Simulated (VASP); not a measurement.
# Cu (P1) in VASP: single point with LDA

Aim: the single point of Cu with LDA.

All numbers are computed with VASP 6.6.1; they aren't measurements. Logs are shortened: lines on timing, memory, paths and dates and some standing lists are left out, and cuts for length are marked.

## Step 1: The cell of the first run

The typed cell holds 8 atoms: a = 4.922 Å, b = 4.922 Å, c = 4.922 Å, α = 108.22°, β = 108.22°, γ = 112.01°.

## Step 2: Single point, LDA (atoms moved at random)

File INCAR:

```
PREC = Accurate
ENCUT = 520
EDIFF = 1E-7
ISMEAR = 0
SIGMA = 0.15
LREAL = False
LASPH = True
NELM = 100
ALGO = Fast
ISIF = 2
LWAVE = False
LCHARG = False
NBANDS = 54
KPAR = 4
```

File KPOINTS:

```
Automatic mesh
0
Gamma
  12 12 12
```

File POSCAR:

```
Cu
1.0
   -2.8855866400     -2.8855866400      2.7521629000
    2.8855866400      2.8855866400      2.7521629000
   -2.8855866400      2.8855866400     -2.7521629000
Cu
8
Direct
    0.4938034182      0.0220666472      0.4804310465
    0.0086742603      0.0108252276      0.5200751830
    0.5048568230     -0.0108917377      0.0028518884
    0.0352743973      0.0283757468     -0.0087408180
    0.5125957406      0.4972991936      0.5286758827
   -0.0002533726      0.4870898560      0.4981135411
    0.4604590713      0.4598048234     -0.0013327992
   -0.0154103381      0.5054302432     -0.0200739245
```

Potentials or basis: VASP PAW LDA potentials, release 64 (Cu).

On the command line:

```sh
> cat potpaw_LDA.64/Cu/POTCAR > POTCAR
> mpirun -np 4 vasp_std > vasp.out
```

OUTCAR:

```text
PREC = Accurate
   ENCUT = 520
   EDIFF = 1E-7
   ISMEAR = 0
   LREAL = False
   LASPH = True
   NELM = 100
   ISIF = 2

 ion  position               nearest neighbor table
   1  0.494  0.022  0.480-   5 2.24   3 2.32   8 2.42   2 2.44   8 2.50   2 2.50   3 2.61   6 2.63
                             5 2.70   4 2.76
   2  0.009  0.011  0.520-   4 2.25   7 2.27   6 2.40   1 2.44   1 2.50   6 2.53   7 2.66   4 2.67
                             5 2.70
   3  0.505  0.989  0.003-   1 2.32   4 2.38   7 2.41   6 2.44   6 2.48   7 2.52   4 2.56   1 2.61
                             8 2.71
   4  0.035  0.028  0.991-   2 2.25   7 2.34   3 2.38   5 2.47   8 2.47   8 2.47   5 2.49   3 2.56
                             2 2.67   1 2.76
   5  0.513  0.497  0.529-   1 2.24   7 2.46   6 2.46   4 2.47   6 2.47   7 2.48   4 2.49   8 2.64
                             1 2.70   2 2.70
   6  1.000  0.487  0.498-   8 2.37   2 2.40   3 2.44   5 2.46   5 2.47   3 2.48   2 2.53   8 2.56
                             1 2.63
   7  0.460  0.460  0.999-   2 2.27   4 2.34   8 2.41   3 2.41   5 2.46   5 2.48   3 2.52   8 2.54
                             2 2.66
   8  0.985  0.505  0.980-   6 2.37   7 2.41   1 2.42   4 2.47   4 2.47   1 2.50   7 2.54   6 2.56
                             5 2.64   3 2.71

  LATTYP: Found a body centered tetragonal cell.
 ALAT       =     5.7711732800
 C/A-ratio  =     0.9537620052

  Lattice vectors:

 A1 = (  -2.8855866400,  -2.8855866400,   2.7521629000)
 A2 = (   2.8855866400,   2.8855866400,   2.7521629000)
 A3 = (  -2.8855866400,   2.8855866400,  -2.7521629000)

Analysis of symmetry for initial positions (statically):
=====================================================================
 Subroutine PRICEL returns:
 Original cell was already a primitive cell.

 Routine SETGRP: Setting up the symmetry group for a
 body centered tetragonal supercell.

 Subroutine GETGRP returns: Found  1 space group operations
 (whereof  1 operations were pure point group operations)
 out of a pool of 16 trial point group operations.

The static configuration has the point symmetry C_1 .

Analysis of symmetry for dynamics (positions and initial velocities):
=====================================================================
 Subroutine PRICEL returns:
 Original cell was already a primitive cell.

 Routine SETGRP: Setting up the symmetry group for a
 body centered tetragonal supercell.

 Subroutine GETGRP returns: Found  1 space group operations
 (whereof  1 operations were pure point group operations)
 out of a pool of 16 trial point group operations.

The dynamic configuration has the point symmetry C_1 .

 Subroutine INISYM returns: Found  1 space group operations
 (whereof  1 operations are pure point group operations),
 and found     1 'primitive' translations

----------------------------------------------------------------------------------------

                                     Primitive cell

  volume of cell :      91.6648

  direct lattice vectors                    reciprocal lattice vectors
    -2.885586640 -2.885586640  2.752162900    -0.173274991  0.000000000  0.181675293
     2.885586640  2.885586640  2.752162900     0.000000000  0.173274991  0.181675293
    -2.885586640  2.885586640 -2.752162900    -0.173274991  0.173274991  0.000000000

  length of vectors
     4.922156148  4.922156148  4.922156148     0.251058030  0.251058030  0.245047843

  position of ions in fractional coordinates (direct lattice)
     0.493803418  0.022066647  0.480431047
     0.008674260  0.010825228  0.520075183
     0.504856823  0.989108262  0.002851888
     0.035274397  0.028375747  0.991259182
     0.512595741  0.497299194  0.528675883
     0.999746627  0.487089856  0.498113541
     0.460459071  0.459804823  0.998667201
     0.984589662  0.505430243  0.979926076

  ion indices of the primitive-cell ions
   primitive index   ion index
                 1           1
                 2           2
                 3           3
                 4           4
                 5           5
                 6           6
                 7           7
                 8           8

----------------------------------------------------------------------------------------

 KPOINTS: Automatic mesh

Automatic generation of k-mesh.
 Grid dimensions read from file:
 generate k-points for:   12   12   12

 Generating k-lattice:

  Cartesian coordinates                     Fractional coordinates (reciprocal lattice)
    -0.014439583  0.000000000  0.015139608     0.083333333 -0.000000000  0.000000000
     0.000000000  0.014439583  0.015139608    -0.000000000  0.083333333  0.000000000
    -0.014439583  0.014439583  0.000000000     0.000000000  0.000000000  0.083333333

  Length of vectors
     0.020921503  0.020921503  0.020420654

  Shift w.r.t. Gamma in fractional coordinates (k-lattice)
     0.000000000  0.000000000  0.000000000

 Subroutine IBZKPT returns following result:
 ===========================================

 Found    868 irreducible k-points:

 Following reciprocal coordinates:
            Coordinates               Weight
  0.000000  0.000000  0.000000      1.000000
  0.083333 -0.000000  0.000000      2.000000
  0.083333 -0.000000 -0.083333      2.000000
 -0.000000  0.083333 -0.083333      2.000000
 -0.000000  0.083333  0.000000      2.000000
  0.166667 -0.000000  0.000000      2.000000
[... 16 lines left out ...]
  0.500000 -0.000000  0.500000      1.000000
 -0.000000  0.500000  0.500000      1.000000
 [... further k-points ...]
   k-points           NKPTS =    868   k-points in BZ     NKDIM =    868   number of bands    NBANDS=     54
   number of dos      NEDOS =    301   number of ions     NIONS =      8
   total plane-waves  NPLWV =  64000
   dimension x,y,z NGX =    40 NGY =   40 NGZ =   40
   dimension x,y,z NGXF=    80 NGYF=   80 NGZF=   80
   ions per type =               8
   NGX,Y,Z   is equivalent  to a cutoff of  13.51, 13.51, 13.51 a.u.
   NGXF,Y,Z  is equivalent  to a cutoff of  27.02, 27.02, 27.02 a.u.
 SYSTEM =  unknown system
   PREC   = accura    normal or accurate (medium, high low for compatibility)
   ISTART =      0    job   : 0-new  1-cont  2-samecut
   ICHARG =      2    charge: 1-file 2-atom 10-const
   ISPIN  =      1    spin polarized calculation?
   LNONCOLLINEAR =      F non collinear calculations
   LSORBIT =      F    spin-orbit coupling
   LASPH  =      T    aspherical Exc in radial PAW
   ENCUT  =  520.0 eV  38.22 Ry    6.18 a.u.   9.15  9.15  9.15*2*pi/ulx,y,z
   NELM   =    100;   NELMIN=  2; NELMDL= -5     # of ELM steps
   EDIFF  = 0.1E-06   stopping-criterion for ELM
   LREAL  =      F    real-space projection
   EDIFFG = 0.1E-05   stopping-criterion for IOM
   NSW    =      0    number of steps for IOM
   IBRION =     -1    ionic relax: 0-MD 1-quasi-New 2-CG
   NFREE  =      0    steps in history (QN), initial steepest desc. (CG)
   ISIF   =      2    stress and relaxation
   ISYM   =      2    0-nonsym 1-usesym 2-fastsym
   POTIM  = 0.5000    time-step for ionic-motion
   TEBEG  =    0.0;   TEEND  =   0.0 temperature during run
   PSTRESS=    0.0 pullay stress
   NELECT =      88.0000    total number of electrons
   NUPDOWN=      -1.0000    fix difference up-down
   EMIN   =  10.00;   EMAX   =-10.00  energy-range for DOS
   EFERMI =   0.00;   METHOD = LEGACY
   ISMEAR =     0;   SIGMA  =   0.15  broadening in eV -4-tet -1-fermi 0-gaus
   EFERMI_NEDOS =   21; number of points for ismear=-14 and -15
   IALGO  =     68    algorithm
   IMIX   =      4    mixing-type and parameters
     AMIX     =   0.40;   BMIX     =  1.00
     AMIX_MAG =   1.60;   BMIX_MAG =  1.00
  volume/ion in A,a.u.               =      11.46        77.32
  Fermi-wavevector in a.u.,A,eV,Ry     =   1.614984  3.051878 35.486359  2.608174
  Thomas-Fermi vector in A             =   2.709805
   LORBIT       =      0    0 simple, 1 ext, 2 COOP (PROOUT), +10 PAW based schemes
   GGA     = CA    functional components
   LHFCALC =     F    Hartree Fock is set to
   AEXX    =    0.0000 exact exchange contribution
   IVDW    =     0    specifies the selected vdW correction
   LEPSILON=     F    determine dielectric tensor
   LRPA    =     F    only Hartree local field effects (RPA)
 non-spin polarized calculation
 RMM-DIIS sequential band-by-band and
 Gauss-broadening in eV      SIGMA  =   0.15
  energy-cutoff  :      520.00
  volume of cell :       91.66
 maximum number of plane-waves:      2486
 NGX is ok and might be reduce to    40

 number of electron      87.9999999 magnetization

 Free energy of the ion-electron system (eV)
  ---------------------------------------------------
  ext. energy  EPLUGINS =         0.00000000
  ---------------------------------------------------
  free energy    TOTEN  =       -36.68607358 eV

  energy without entropy =      -36.65125145  energy(sigma->0) =      -36.66866252

 E-fermi :   7.7336     XC(G=0): -13.2613

 val. band max:        7.7334945450   @ k =   0.0000   0.0000   0.1667
 cond. band min:       7.7343364777   @ k =   0.1667   0.3333   0.5000
 fundamental gap:      0.0008419327
 Fermi energy:         7.7335698551

 k-point     1 :       0.0000    0.0000    0.0000
  band No.  band energies     occupation
      1      -1.8665      2.00000
      2       2.3499      2.00000
      3       2.4067      2.00000
      4       2.4569      2.00000
      5       2.4592      2.00000
      6       2.4922      2.00000
[... 46 lines left out ...]
     53      12.3795      0.00000
     54      15.4982      0.00000

 k-point     2 :       0.0833   -0.0000    0.0000
  band No.  band energies     occupation
      1      -1.7972      2.00000
      2       2.3539      2.00000
      3       2.4181      2.00000
      4       2.4651      2.00000
      5       2.4918      2.00000
      6       2.5142      2.00000
[... 46 lines left out ...]
     53      12.8519      0.00000
     54      15.4060      0.00000
[... 1195 lines left out ...]
     53      16.5665      0.00000
     54      16.7033      0.00000

 k-point    24 :      -0.0000    0.5000    0.5000
  band No.  band energies     occupation
      1       0.3565      2.00000
      2       0.5104      2.00000
      3       2.8243      2.00000
      4       2.9556      2.00000
      5       3.0100      2.00000
      6       3.0545      2.00000
[... 46 lines left out ...]
     53      16.6594      0.00000
     54      16.9821      0.00000

 [... further k-points ...]

------------------------ aborting loop because EDIFF is reached ----------------------------------------

  FORCE on cell =-STRESS in cart. coord.  units (eV):
  Direction    XX          YY          ZZ          XY          YZ          ZX
  --------------------------------------------------------------------------------------
  -------------------------------------------------------------------------------------
  Total       -1.9593856     -1.7484400     -1.2127278     -0.4575681      0.1960772      0.5895331
  in kB      -34.2474421    -30.5603943    -21.1968602     -7.9976783      3.4271670     10.3042503
  external PRESSURE =     -28.6682322 kB  Pullay stress =       0.0000000 kB

 VOLUME and BASIS-vectors are now :
 -----------------------------------------------------------------------------
  energy-cutoff  :      520.00
  volume of cell :       91.66
      direct lattice vectors                 reciprocal lattice vectors
    -2.885586640 -2.885586640  2.752162900    -0.173274991  0.000000000  0.181675293
     2.885586640  2.885586640  2.752162900     0.000000000  0.173274991  0.181675293
    -2.885586640  2.885586640 -2.752162900    -0.173274991  0.173274991  0.000000000

 POSITION                                       TOTAL-FORCE (eV/Angst)
 -----------------------------------------------------------------------------------
     -2.74756      0.02509      0.09753        -1.098265     -0.614731     -1.266419
     -1.49452      1.50693     -1.37767         1.282125     -1.480393     -0.250634
      1.38912      1.40558      4.10379        -0.012251     -1.000503      0.496132
     -2.88027      2.84046     -2.55293        -0.398672      0.948901     -1.664572
     -1.56968      1.48140      1.32439         0.734750      0.899077      0.839672
     -2.91667     -0.04197      2.72113         0.443359     -0.069583      0.611921
     -2.88363      2.87985     -0.21578        -0.708027      0.688514      1.583312
     -4.21032      1.44501      1.40386        -0.243020      0.628718     -0.349414
 -----------------------------------------------------------------------------------
    total drift:                                0.000824     -0.000322     -0.000261

  FREE ENERGIE OF THE ION-ELECTRON SYSTEM (eV)
  ---------------------------------------------------
  free  energy   TOTEN  =       -36.6860735801 eV

  energy  without entropy=      -36.6512514500  energy(sigma->0) =      -36.66866252
```

Wall time 23 min (4 MPI ranks of Intel Xeon 6975P-C (Granite Rapids), shared host); peak memory 2.4 GiB.

Results:

* Free energy: -36.6861 eV
* Pressure: -2.9 GPa
* Largest force: 1.974 eV/Å
* Band gap on the k mesh: zero (bands 44 and 45 overlap by 2.03 eV)

Forces in eV/Å, atoms in the order of the input:
```
Cu  -1.098 -0.615 -1.266
Cu   1.282 -1.480 -0.251
Cu  -0.012 -1.001  0.496
Cu  -0.399  0.949 -1.665
Cu   0.735  0.899  0.840
Cu   0.443 -0.070  0.612
Cu  -0.708  0.689  1.583
Cu  -0.243  0.629 -0.349
```

Caveat: the cell differs from its parent crystal (atoms moved at random); forces of over 1 eV/Å act on the atoms, so gaps and moduli don't describe the material at rest.
